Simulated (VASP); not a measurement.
# Sb3Se2 (Pm-3m) in VASP: single point with PBE

Aim: the single point of Sb3Se2 with PBE.

All numbers are computed with VASP 6.6.1; they aren't measurements. Logs are shortened: lines on timing, memory, paths and dates and some standing lists are left out, and cuts for length are marked.

**1. The cell of the first run**

It takes space group Pm-3m (No. 221, cubic). The conventional cell has a = 5.373 Å, b = 5.373 Å, c = 5.373 Å, α = 90.00°, β = 90.00°, γ = 90.00°. Within 3.5 Å of Sb (site symmetry 4/mmm) lie 2 Se at 2.69 Å. Se (site symmetry m-3m) has 12 Sb at 3.80 Å and 8 Se at 4.65 Å within 5.0 Å. Se (site symmetry m-3m) has 6 Sb at 2.69 Å within 3.5 Å.

The cell was generated, and may not be a known phase.

**2. Single point, PBE**

Contents of INCAR:

```
SYSTEM = Sb3Se2
PREC     = Accurate       ! precision mode
ENCUT    = 500            ! plane-wave cutoff, eV
EDIFF    = 1E-6           ! SCF threshold, eV
ISMEAR   = 0              ! smearing method
SIGMA    = 0.2            ! smearing width, eV
LREAL    = .FALSE.        ! projectors in reciprocal space
LASPH    = .TRUE.         ! aspherical terms in the spheres
NELM     = 120            ! most SCF steps
ALGO     = Normal         ! electronic algorithm
ISIF     = 2              ! what is computed and relaxed
LWAVE    = .FALSE.        ! write WAVECAR
LCHARG   = .TRUE.         ! write CHGCAR
GGA      = PE             ! functional
LELF     = .TRUE.         ! ELF
LVHAR    = .TRUE.       
NBANDS   = 22             ! bands
GGA_COMPAT= .FALSE.
```

Contents of KPOINTS:

```
regular mesh
0
G
  3 3 3
  0 0 0
```

Contents of POSCAR:

```
Sb3Se2
1.0
    5.3728193413      0.0000000000      0.0000000000
    0.0000000000      5.3728193413      0.0000000000
    0.0000000000      0.0000000000      5.3728193413
Sb Se
3 2
Direct
    0.0000000000      0.5000000000      0.5000000000
    0.5000000000      0.0000000000      0.5000000000
    0.5000000000      0.5000000000      0.0000000000
    0.0000000000      0.0000000000      0.0000000000
    0.5000000000      0.5000000000      0.5000000000
```

Potentials or basis: VASP PAW PBE potentials, release 64 (Sb, Se).

Run with:

```bash
> cat potpaw_PBE.64/Sb/POTCAR potpaw_PBE.64/Se/POTCAR > POTCAR
> mpirun -np 1 vasp_std > vasp.out
```

OUTCAR:

```text
SYSTEM = Sb3Se2
   PREC = Accurate
   ENCUT = 500
   EDIFF = 1E-6
   ISMEAR = 0
   LREAL = .FALSE.
   LASPH = .TRUE.
   NELM = 120
   ISIF = 2
   GGA = PE

 ion  position               nearest neighbor table
   1  0.000  0.500  0.500-   5 2.69   5 2.69
   2  0.500  0.000  0.500-   5 2.69   5 2.69
   3  0.500  0.500  0.000-   5 2.69   5 2.69
   4  0.000  0.000  0.000-
   5  0.500  0.500  0.500-   1 2.69   2 2.69   3 2.69   3 2.69   2 2.69   1 2.69

  LATTYP: Found a simple cubic cell.
 ALAT       =     5.3728193413

  Lattice vectors:

 A1 = (   5.3728193413,   0.0000000000,   0.0000000000)
 A2 = (   0.0000000000,   5.3728193413,   0.0000000000)
 A3 = (   0.0000000000,   0.0000000000,   5.3728193413)

Analysis of symmetry for initial positions (statically):
=====================================================================
 Subroutine PRICEL returns:
 Original cell was already a primitive cell.

 Routine SETGRP: Setting up the symmetry group for a
 simple cubic supercell.

 Subroutine GETGRP returns: Found 48 space group operations
 (whereof 48 operations were pure point group operations)
 out of a pool of 48 trial point group operations.

The static configuration has the point symmetry O_h .

Analysis of symmetry for dynamics (positions and initial velocities):
=====================================================================
 Subroutine PRICEL returns:
 Original cell was already a primitive cell.

 Routine SETGRP: Setting up the symmetry group for a
 simple cubic supercell.

 Subroutine GETGRP returns: Found 48 space group operations
 (whereof 48 operations were pure point group operations)
 out of a pool of 48 trial point group operations.

The dynamic configuration has the point symmetry O_h .

 Subroutine INISYM returns: Found 48 space group operations
 (whereof 48 operations are pure point group operations),
 and found     1 'primitive' translations

----------------------------------------------------------------------------------------

                                     Primitive cell

  volume of cell :     155.0982

  direct lattice vectors                    reciprocal lattice vectors
     5.372819341  0.000000000  0.000000000     0.186122022  0.000000000  0.000000000
     0.000000000  5.372819341  0.000000000     0.000000000  0.186122022  0.000000000
     0.000000000  0.000000000  5.372819341     0.000000000  0.000000000  0.186122022

  length of vectors
     5.372819341  5.372819341  5.372819341     0.186122022  0.186122022  0.186122022

  position of ions in fractional coordinates (direct lattice)
     0.000000000  0.500000000  0.500000000
     0.500000000  0.000000000  0.500000000
     0.500000000  0.500000000  0.000000000
     0.000000000  0.000000000  0.000000000
     0.500000000  0.500000000  0.500000000

  ion indices of the primitive-cell ions
   primitive index   ion index
                 1           1
                 2           2
                 3           3
                 4           4
                 5           5

----------------------------------------------------------------------------------------

 KPOINTS: regular mesh

Automatic generation of k-mesh.
 Grid dimensions read from file:
 generate k-points for:    3    3    3

 Generating k-lattice:

  Cartesian coordinates                     Fractional coordinates (reciprocal lattice)
     0.062040674  0.000000000  0.000000000     0.333333333  0.000000000  0.000000000
     0.000000000  0.062040674  0.000000000     0.000000000  0.333333333  0.000000000
     0.000000000  0.000000000  0.062040674     0.000000000  0.000000000  0.333333333

  Length of vectors
     0.062040674  0.062040674  0.062040674

  Shift w.r.t. Gamma in fractional coordinates (k-lattice)
     0.000000000  0.000000000  0.000000000

 Subroutine IBZKPT returns following result:
 ===========================================

 Found      4 irreducible k-points:

 Following reciprocal coordinates:
            Coordinates               Weight
  0.000000  0.000000  0.000000      1.000000
  0.333333  0.000000  0.000000      6.000000
  0.333333  0.333333  0.000000     12.000000
  0.333333  0.333333  0.333333      8.000000
   k-points           NKPTS =      4   k-points in BZ     NKDIM =      4   number of bands    NBANDS=     22
   number of dos      NEDOS =    301   number of ions     NIONS =      5
   total plane-waves  NPLWV =  64000
   dimension x,y,z NGX =    40 NGY =   40 NGZ =   40
   dimension x,y,z NGXF=    80 NGYF=   80 NGZF=   80
   ions per type =               3   2
   NGX,Y,Z   is equivalent  to a cutoff of  12.38, 12.38, 12.38 a.u.
   NGXF,Y,Z  is equivalent  to a cutoff of  24.75, 24.75, 24.75 a.u.
 SYSTEM =  Sb3Se2
   PREC   = accura    normal or accurate (medium, high low for compatibility)
   ISTART =      0    job   : 0-new  1-cont  2-samecut
   ICHARG =      2    charge: 1-file 2-atom 10-const
   ISPIN  =      1    spin polarized calculation?
   LNONCOLLINEAR =      F non collinear calculations
   LSORBIT =      F    spin-orbit coupling
   LASPH  =      T    aspherical Exc in radial PAW
   ENCUT  =  500.0 eV  36.75 Ry    6.06 a.u.   9.80  9.80  9.80*2*pi/ulx,y,z
   NELM   =    120;   NELMIN=  2; NELMDL= -5     # of ELM steps
   EDIFF  = 0.1E-05   stopping-criterion for ELM
   LREAL  =      F    real-space projection
   EDIFFG = 0.1E-04   stopping-criterion for IOM
   NSW    =      0    number of steps for IOM
   IBRION =     -1    ionic relax: 0-MD 1-quasi-New 2-CG
   NFREE  =      0    steps in history (QN), initial steepest desc. (CG)
   ISIF   =      2    stress and relaxation
   ISYM   =      2    0-nonsym 1-usesym 2-fastsym
   POTIM  = 0.5000    time-step for ionic-motion
   TEBEG  =    0.0;   TEEND  =   0.0 temperature during run
   PSTRESS=    0.0 pullay stress
   NELECT =      27.0000    total number of electrons
   NUPDOWN=      -1.0000    fix difference up-down
   EMIN   =  10.00;   EMAX   =-10.00  energy-range for DOS
   EFERMI =   0.00;   METHOD = LEGACY
   ISMEAR =     0;   SIGMA  =   0.20  broadening in eV -4-tet -1-fermi 0-gaus
   EFERMI_NEDOS =   21; number of points for ismear=-14 and -15
   IALGO  =     38    algorithm
   IMIX   =      4    mixing-type and parameters
     AMIX     =   0.40;   BMIX     =  1.00
     AMIX_MAG =   1.60;   BMIX_MAG =  1.00
  volume/ion in A,a.u.               =      31.02       209.33
  Fermi-wavevector in a.u.,A,eV,Ry     =   0.914100  1.727399 11.368747  0.835579
  Thomas-Fermi vector in A             =   2.038688
   LORBIT       =      0    0 simple, 1 ext, 2 COOP (PROOUT), +10 PAW based schemes
   GGA     = PE    functional components
   LHFCALC =     F    Hartree Fock is set to
   AEXX    =    0.0000 exact exchange contribution
   IVDW    =     0    specifies the selected vdW correction
   LEPSILON=     F    determine dielectric tensor
   LRPA    =     F    only Hartree local field effects (RPA)
 non-spin polarized calculation
 Gauss-broadening in eV      SIGMA  =   0.20
  energy-cutoff  :      500.00
  volume of cell :      155.10
 maximum number of plane-waves:      3944
 NGX is ok and might be reduce to    40

 number of electron      26.9999998 magnetization

 Free energy of the ion-electron system (eV)
  ---------------------------------------------------
  ext. energy  EPLUGINS =         0.00000000
  ---------------------------------------------------
  free energy    TOTEN  =       -16.02417742 eV

  energy without entropy =      -15.90510505  energy(sigma->0) =      -15.96464123

 E-fermi :   4.8112     XC(G=0):  -9.1172

 val. band max:        4.6121787931   @ k =   0.3333   0.0000   0.0000
 cond. band min:       4.8687318978   @ k =   0.3333   0.3333   0.3333
 fundamental gap:      0.2565531047
 Fermi energy:         4.8112284554

 k-point     1 :       0.0000    0.0000    0.0000
  band No.  band energies     occupation
      1     -10.9554      2.00000
      2      -7.1639      2.00000
      3      -3.6056      2.00000
      4      -3.6056      2.00000
      5      -3.0799      2.00000
      6      -2.0171      2.00000
[... 14 lines left out ...]
     21       9.4142      0.00000
     22       9.4142      0.00000

 k-point     2 :       0.3333    0.0000    0.0000
  band No.  band energies     occupation
      1     -10.8559      2.00000
      2      -7.1893      2.00000
      3      -4.9601      2.00000
      4      -3.5696      2.00000
      5      -3.3939      2.00000
      6      -1.8883      2.00000
[... 14 lines left out ...]
     21      10.4402      0.00000
     22      10.5794      0.00000

 k-point     3 :       0.3333    0.3333    0.0000
  band No.  band energies     occupation
      1     -10.7602      2.00000
      2      -7.1434      2.00000
      3      -5.0601      2.00000
      4      -4.9555      2.00000
      5      -3.4580      2.00000
      6      -1.7683      2.00000
[... 14 lines left out ...]
     21      10.4500      0.00000
     22      11.2820      0.00000

 k-point     4 :       0.3333    0.3333    0.3333
  band No.  band energies     occupation
      1     -10.6656      2.00000
      2      -7.1039      2.00000
      3      -4.9858      2.00000
      4      -4.9858      2.00000
      5      -4.9243      2.00000
      6       1.2854      2.00000
[... 14 lines left out ...]
     21      10.6912      0.00000
     22      10.7774      0.00000

------------------------ aborting loop because EDIFF is reached ----------------------------------------

  FORCE on cell =-STRESS in cart. coord.  units (eV):
  Direction    XX          YY          ZZ          XY          YZ          ZX
  --------------------------------------------------------------------------------------
  -------------------------------------------------------------------------------------
  Total       -0.3929340     -0.3929340     -0.3929340     -0.0000000     -0.0000000     -0.0000000
  in kB       -4.0590409     -4.0590409     -4.0590409     -0.0000000     -0.0000000     -0.0000000
  external PRESSURE =      -4.0590409 kB  Pullay stress =       0.0000000 kB

 VOLUME and BASIS-vectors are now :
 -----------------------------------------------------------------------------
  energy-cutoff  :      500.00
  volume of cell :      155.10
      direct lattice vectors                 reciprocal lattice vectors
     5.372819341  0.000000000  0.000000000     0.186122022  0.000000000  0.000000000
     0.000000000  5.372819341  0.000000000     0.000000000  0.186122022  0.000000000
     0.000000000  0.000000000  5.372819341     0.000000000  0.000000000  0.186122022

 POSITION                                       TOTAL-FORCE (eV/Angst)
 -----------------------------------------------------------------------------------
      0.00000      2.68641      2.68641         0.000000      0.000000      0.000000
      2.68641      0.00000      2.68641         0.000000      0.000000      0.000000
      2.68641      2.68641      0.00000         0.000000      0.000000      0.000000
      0.00000      0.00000      0.00000         0.000000      0.000000      0.000000
      2.68641      2.68641      2.68641         0.000000      0.000000      0.000000
 -----------------------------------------------------------------------------------
    total drift:                                0.000000     -0.000000     -0.000000

  FREE ENERGIE OF THE ION-ELECTRON SYSTEM (eV)
  ---------------------------------------------------
  free  energy   TOTEN  =       -16.0241774165 eV

  energy  without entropy=      -15.9051050453  energy(sigma->0) =      -15.96464123
```

Wall time 21 s (1 thread of Intel Xeon 8481C, shared host); peak memory 0.23 GiB.

Results:

| Property | Result |
| --- | --- |
| Free energy | -16.0242 eV |
| Pressure | -0.4 GPa |
| Band gap on the k mesh | zero (an odd number of electrons rules out a gap without spin polarisation) |

Caveat: the k points lie up to 0.39 Å⁻¹ apart, too coarse for converged energies and pressures of a metal; spin-orbit coupling is left out, which moves the levels of the heavy elements; an odd number of electrons without spin polarisation forces a metal; a magnetic or distorted state may lie lower.

The gap in the log of VASP goes by the Fermi energy; the results here count the filled bands.